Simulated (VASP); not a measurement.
# Yb (Fm-3m) in VASP: single point with PBE

Aim: the single point of Yb with PBE.

Everything below comes from runs of VASP 6.6.1. Logs are shortened: lines on timing, memory, paths and dates and some standing lists are left out, and cuts for length are marked.

**1. The cell of the first run**

Symmetry: Fm-3m, No. 225, cubic system. Conventional cell: a = 5.156 Å, b = 5.156 Å, c = 5.156 Å, α = 90.00°, β = 90.00°, γ = 90.00°. Yb (site symmetry m-3m) has 12 Yb at 3.65 Å within 4.8 Å.

**2. Single point, PBE**

File INCAR:

```
SYSTEM = Yb
ALGO = Normal
EDIFF = 1E-7
ENCUT = 520
GGA = PE
ISIF = 2
ISMEAR = -1
LASPH = .TRUE.
LCHARG = .FALSE.
LREAL = .FALSE.
LWAVE = .FALSE.
NBANDS = 18
NELM = 60
PREC = Accurate
SIGMA = 0.06122561905347299
```

File KPOINTS:

```
k-points
0
G
  36 36 36
  0 0 0
```

File POSCAR:

```
Yb
1.0
    0.0000000000      2.5778683191      2.5778683191
    2.5778683191      0.0000000000      2.5778683191
    2.5778683191      2.5778683191      0.0000000000
Yb
1
Direct
    0.0000000000      0.0000000000      0.0000000000
```

Potentials or basis: VASP PAW PBE potentials, release 64 (Yb).

Run with:

```bash
$ cat potpaw_PBE.64/Yb/POTCAR > POTCAR
$ mpirun -np 1 vasp_std > vasp.out
```

OUTCAR:

```text
SYSTEM = Yb
   EDIFF = 1E-7
   ENCUT = 520
   GGA = PE
   ISIF = 2
   ISMEAR = -1
   LASPH = .TRUE.
   LREAL = .FALSE.
   NELM = 60
   PREC = Accurate

 ion  position               nearest neighbor table
   1  0.000  0.000  0.000-

  LATTYP: Found a face centered cubic cell.
 ALAT       =     5.1557366382

  Lattice vectors:

 A1 = (   0.0000000000,   2.5778683191,   2.5778683191)
 A2 = (   2.5778683191,   0.0000000000,   2.5778683191)
 A3 = (   2.5778683191,   2.5778683191,   0.0000000000)

Analysis of symmetry for initial positions (statically):
=====================================================================
 Subroutine PRICEL returns:
 Original cell was already a primitive cell.

 Routine SETGRP: Setting up the symmetry group for a
 face centered cubic supercell.

 Subroutine GETGRP returns: Found 48 space group operations
 (whereof 48 operations were pure point group operations)
 out of a pool of 48 trial point group operations.

The static configuration has the point symmetry O_h .

Analysis of symmetry for dynamics (positions and initial velocities):
=====================================================================
 Subroutine PRICEL returns:
 Original cell was already a primitive cell.

 Routine SETGRP: Setting up the symmetry group for a
 face centered cubic supercell.

 Subroutine GETGRP returns: Found 48 space group operations
 (whereof 48 operations were pure point group operations)
 out of a pool of 48 trial point group operations.

The dynamic configuration has the point symmetry O_h .

 Subroutine INISYM returns: Found 48 space group operations
 (whereof 48 operations are pure point group operations),
 and found     1 'primitive' translations

----------------------------------------------------------------------------------------

                                     Primitive cell

  volume of cell :      34.2620

  direct lattice vectors                    reciprocal lattice vectors
     0.000000000  2.577868319  2.577868319    -0.193958705  0.193958705  0.193958705
     2.577868319  0.000000000  2.577868319     0.193958705 -0.193958705  0.193958705
     2.577868319  2.577868319  0.000000000     0.193958705  0.193958705 -0.193958705

  length of vectors
     3.645656339  3.645656339  3.645656339     0.335946331  0.335946331  0.335946331

  position of ions in fractional coordinates (direct lattice)
     0.000000000  0.000000000  0.000000000

  ion indices of the primitive-cell ions
   primitive index   ion index
                 1           1

----------------------------------------------------------------------------------------

 KPOINTS: k-points

Automatic generation of k-mesh.
 Grid dimensions read from file:
 generate k-points for:   36   36   36

 Generating k-lattice:

  Cartesian coordinates                     Fractional coordinates (reciprocal lattice)
    -0.005387742  0.005387742  0.005387742     0.027777778  0.000000000  0.000000000
     0.005387742 -0.005387742  0.005387742     0.000000000  0.027777778  0.000000000
     0.005387742  0.005387742 -0.005387742     0.000000000  0.000000000  0.027777778

  Length of vectors
     0.009331843  0.009331843  0.009331843

  Shift w.r.t. Gamma in fractional coordinates (k-lattice)
     0.000000000  0.000000000  0.000000000

 Subroutine IBZKPT returns following result:
 ===========================================

 Found   1240 irreducible k-points:

 Following reciprocal coordinates:
            Coordinates               Weight
  0.000000  0.000000  0.000000      1.000000
  0.027778  0.000000  0.000000      8.000000
  0.055556  0.000000  0.000000      8.000000
  0.083333  0.000000  0.000000      8.000000
  0.111111  0.000000  0.000000      8.000000
  0.138889  0.000000  0.000000      8.000000
[... 16 lines left out ...]
  0.111111  0.027778  0.000000     24.000000
  0.138889  0.027778  0.000000     24.000000
 [... further k-points ...]
   k-points           NKPTS =   1240   k-points in BZ     NKDIM =   1240   number of bands    NBANDS=     18
   number of dos      NEDOS =    301   number of ions     NIONS =      1
   total plane-waves  NPLWV =  21952
   dimension x,y,z NGX =    28 NGY =   28 NGZ =   28
   dimension x,y,z NGXF=    56 NGYF=   56 NGZF=   56
   ions per type =               1
   NGX,Y,Z   is equivalent  to a cutoff of  12.77, 12.77, 12.77 a.u.
   NGXF,Y,Z  is equivalent  to a cutoff of  25.54, 25.54, 25.54 a.u.
 SYSTEM =  Yb
   PREC   = accura    normal or accurate (medium, high low for compatibility)
   ISTART =      0    job   : 0-new  1-cont  2-samecut
   ICHARG =      2    charge: 1-file 2-atom 10-const
   ISPIN  =      1    spin polarized calculation?
   LNONCOLLINEAR =      F non collinear calculations
   LSORBIT =      F    spin-orbit coupling
   LASPH  =      T    aspherical Exc in radial PAW
   ENCUT  =  520.0 eV  38.22 Ry    6.18 a.u.   6.78  6.78  6.78*2*pi/ulx,y,z
   NELM   =     60;   NELMIN=  2; NELMDL= -5     # of ELM steps
   EDIFF  = 0.1E-06   stopping-criterion for ELM
   LREAL  =      F    real-space projection
   EDIFFG = 0.1E-05   stopping-criterion for IOM
   NSW    =      0    number of steps for IOM
   IBRION =     -1    ionic relax: 0-MD 1-quasi-New 2-CG
   NFREE  =      0    steps in history (QN), initial steepest desc. (CG)
   ISIF   =      2    stress and relaxation
   ISYM   =      2    0-nonsym 1-usesym 2-fastsym
   POTIM  = 0.5000    time-step for ionic-motion
   TEBEG  =    0.0;   TEEND  =   0.0 temperature during run
   PSTRESS=    0.0 pullay stress
   NELECT =      24.0000    total number of electrons
   NUPDOWN=      -1.0000    fix difference up-down
   EMIN   =  10.00;   EMAX   =-10.00  energy-range for DOS
   EFERMI =   0.00;   METHOD = LEGACY
   ISMEAR =    -1;   SIGMA  =   0.06  broadening in eV -4-tet -1-fermi 0-gaus
   EFERMI_NEDOS =   21; number of points for ismear=-14 and -15
   IALGO  =     38    algorithm
   IMIX   =      4    mixing-type and parameters
     AMIX     =   0.40;   BMIX     =  1.00
     AMIX_MAG =   1.60;   BMIX_MAG =  1.00
  volume/ion in A,a.u.               =      34.26       231.21
  Fermi-wavevector in a.u.,A,eV,Ry     =   1.453922  2.747515 28.761218  2.113890
  Thomas-Fermi vector in A             =   2.571133
   LORBIT       =      0    0 simple, 1 ext, 2 COOP (PROOUT), +10 PAW based schemes
   GGA     = PE    functional components
   LHFCALC =     F    Hartree Fock is set to
   AEXX    =    0.0000 exact exchange contribution
   IVDW    =     0    specifies the selected vdW correction
   LEPSILON=     F    determine dielectric tensor
   LRPA    =     F    only Hartree local field effects (RPA)
 non-spin polarized calculation
  energy-cutoff  :      520.00
  volume of cell :       34.26
 maximum number of plane-waves:       944
   NGX = 13   NGY = 13   NGZ = 13

 number of electron      24.0000003 magnetization

 Free energy of the ion-electron system (eV)
  ---------------------------------------------------
  ext. energy  EPLUGINS =         0.00000000
  ---------------------------------------------------
  free energy    TOTEN  =        -3.57343650 eV

  energy without entropy =       -3.55020181  energy(sigma->0) =       -3.56181916

 E-fermi :   1.7634     XC(G=0):  -9.6540

 val. band max:        1.7618040664   @ k =  -0.3889   0.3333   0.0000
 cond. band min:       1.7666775253   @ k =  -0.3889   0.3056   0.0000
 fundamental gap:      0.0048734589
 Fermi energy:         1.7634365097

 k-point     1 :       0.0000    0.0000    0.0000
  band No.  band energies     occupation
      1     -49.9633      2.00000
      2     -22.1170      2.00000
      3     -22.1170      2.00000
      4     -22.1170      2.00000
      5      -3.5341      2.00000
      6       1.2256      1.99969
[... 10 lines left out ...]
     17       6.8719      0.00000
     18      11.4644      0.00000

 k-point     2 :       0.0278    0.0000    0.0000
  band No.  band energies     occupation
      1     -49.9631      2.00000
      2     -22.1201      2.00000
      3     -22.1174      2.00000
      4     -22.1174      2.00000
      5      -3.5151      2.00000
      6       1.2257      1.99969
[... 10 lines left out ...]
     17       6.8586      0.00000
     18      11.5124      0.00000

 k-point     3 :       0.0556    0.0000    0.0000
  band No.  band energies     occupation
      1     -49.9626      2.00000
      2     -22.1295      2.00000
      3     -22.1186      2.00000
      4     -22.1186      2.00000
      5      -3.4583      2.00000
      6       1.2262      1.99969
[... 10 lines left out ...]
     17       6.8211      0.00000
     18      11.6522      0.00000

 k-point     4 :       0.0833    0.0000    0.0000
  band No.  band energies     occupation
      1     -49.9619      2.00000
      2     -22.1448      2.00000
      3     -22.1206      2.00000
      4     -22.1206      2.00000
      5      -3.3645      2.00000
      6       1.2271      1.99969
[... 10 lines left out ...]
     17       6.7660      0.00000
     18      11.8694      0.00000

 k-point     5 :       0.1111    0.0000    0.0000
  band No.  band energies     occupation
      1     -49.9608      2.00000
      2     -22.1654      2.00000
      3     -22.1233      2.00000
      4     -22.1233      2.00000
      5      -3.2351      2.00000
      6       1.2285      1.99968
[... 10 lines left out ...]
     17       6.7043      0.00000
     18      12.1262      0.00000

 k-point     6 :       0.1389    0.0000    0.0000
  band No.  band energies     occupation
      1     -49.9596      2.00000
      2     -22.1907      2.00000
      3     -22.1266      2.00000
      4     -22.1266      2.00000
      5      -3.0719      2.00000
      6       1.2303      1.99967
[... 10 lines left out ...]
     17       6.6501      0.00000
     18      12.2629      0.00000

 k-point     7 :       0.1667    0.0000    0.0000
  band No.  band energies     occupation
      1     -49.9581      2.00000
      2     -22.2198      2.00000
      3     -22.1305      2.00000
      4     -22.1305      2.00000
      5      -2.8771      2.00000
      6       1.2327      1.99966
[... 10 lines left out ...]
     17       6.6204      0.00000
     18      12.0519      0.00000

 k-point     8 :       0.1944    0.0000    0.0000
  band No.  band energies     occupation
      1     -49.9565      2.00000
      2     -22.2518      2.00000
      3     -22.1347      2.00000
      4     -22.1347      2.00000
      5      -2.6540      2.00000
      6       1.2357      1.99964
[... 10 lines left out ...]
     17       6.6323      0.00000
     18      11.7250      0.00000
[... 229 lines left out ...]
     17       8.5090      0.00000
     18       9.5943      0.00000

 k-point    20 :       0.0278    0.0278    0.0000
  band No.  band energies     occupation
      1     -49.9630      2.00000
      2     -22.1200      2.00000
      3     -22.1181      2.00000
      4     -22.1181      2.00000
      5      -3.5087      2.00000
      6       1.2258      1.99969
[... 10 lines left out ...]
     17       6.8824      0.00000
     18      11.5285      0.00000

 k-point    21 :       0.0556    0.0278    0.0000
  band No.  band energies     occupation
      1     -49.9627      2.00000
      2     -22.1270      2.00000
      3     -22.1196      2.00000
      4     -22.1188      2.00000
      5      -3.4645      2.00000
      6       1.2262      1.99969
[... 10 lines left out ...]
     17       6.8803      0.00000
     18      11.6380      0.00000

 k-point    22 :       0.0833    0.0278    0.0000
  band No.  band energies     occupation
      1     -49.9620      2.00000
      2     -22.1403      2.00000
      3     -22.1218      2.00000
      4     -22.1200      2.00000
      5      -3.3831      2.00000
      6       1.2269      1.99969
[... 10 lines left out ...]
     17       6.8569      0.00000
     18      11.8310      0.00000

 k-point    23 :       0.1111    0.0278    0.0000
  band No.  band energies     occupation
      1     -49.9611      2.00000
      2     -22.1592      2.00000
      3     -22.1248      2.00000
      4     -22.1220      2.00000
      5      -3.2656      2.00000
      6       1.2281      1.99968
[... 10 lines left out ...]
     17       6.8211      0.00000
     18      12.0822      0.00000

 k-point    24 :       0.1389    0.0278    0.0000
  band No.  band energies     occupation
      1     -49.9599      2.00000
      2     -22.1829      2.00000
      3     -22.1283      2.00000
      4     -22.1247      2.00000
      5      -3.1136      2.00000
      6       1.2298      1.99967
[... 10 lines left out ...]
     17       6.7857      0.00000
     18      12.2976      0.00000

 [... further k-points ...]

------------------------ aborting loop because EDIFF is reached ----------------------------------------

  FORCE on cell =-STRESS in cart. coord.  units (eV):
  Direction    XX          YY          ZZ          XY          YZ          ZX
  --------------------------------------------------------------------------------------
  -------------------------------------------------------------------------------------
  Total        0.1271186      0.1271186      0.1271186     -0.0000000      0.0000000      0.0000000
  in kB        5.9443912      5.9443912      5.9443912     -0.0000000      0.0000000      0.0000000
  external PRESSURE =       5.9443912 kB  Pullay stress =       0.0000000 kB

 VOLUME and BASIS-vectors are now :
 -----------------------------------------------------------------------------
  energy-cutoff  :      520.00
  volume of cell :       34.26
      direct lattice vectors                 reciprocal lattice vectors
     0.000000000  2.577868319  2.577868319    -0.193958705  0.193958705  0.193958705
     2.577868319  0.000000000  2.577868319     0.193958705 -0.193958705  0.193958705
     2.577868319  2.577868319  0.000000000     0.193958705  0.193958705 -0.193958705

 POSITION                                       TOTAL-FORCE (eV/Angst)
 -----------------------------------------------------------------------------------
      0.00000      0.00000      0.00000         0.000000     -0.000000      0.000000
 -----------------------------------------------------------------------------------
    total drift:                               -0.000000     -0.000000     -0.000000

  FREE ENERGIE OF THE ION-ELECTRON SYSTEM (eV)
  ---------------------------------------------------
  free  energy   TOTEN  =        -3.5734364982 eV

  energy  without entropy=       -3.5502018140  energy(sigma->0) =       -3.56181916
```

Run time: 18 min. Hardware: 1 thread of Intel Xeon Platinum 8488C (Sapphire Rapids), shared host; peak memory 0.88 GiB.

Results:

```yaml
Free_energy: -3.5734 eV
Pressure: 0.6 GPa
Band_gap_on_the_k_mesh: zero (bands 12 and 13 overlap by 0.01 eV)
```

Levels at points of the mesh, in eV from the Fermi level:
| k point | band 8 | band 9 | band 10 | band 11 | band 12 | band 13 | band 14 | band 15 | band 16 | band 17 |
| --- | --- | --- | --- | --- | --- | --- | --- | --- | --- | --- |
| (0.00, 0.00, 0.00) | -0.44 | -0.44 | -0.33 | -0.33 | -0.33 | 2.88 | 2.88 | 2.88 | 5.11 | 5.11 |
| (0.50, 0.00, 0.00) | -0.45 | -0.45 | -0.35 | -0.35 | -0.33 | 0.45 | 2.65 | 2.65 | 6.75 | 6.75 |
| (0.50, 0.50, 0.00) | -0.43 | -0.43 | -0.37 | -0.36 | -0.36 | -0.01 | 1.88 | 6.77 | 7.24 | 7.24 |

Caveat: spin-orbit coupling is left out, which moves the levels of the heavy elements. Spin polarisation is off, so any magnetic state and its effect on volume and gap are missing.
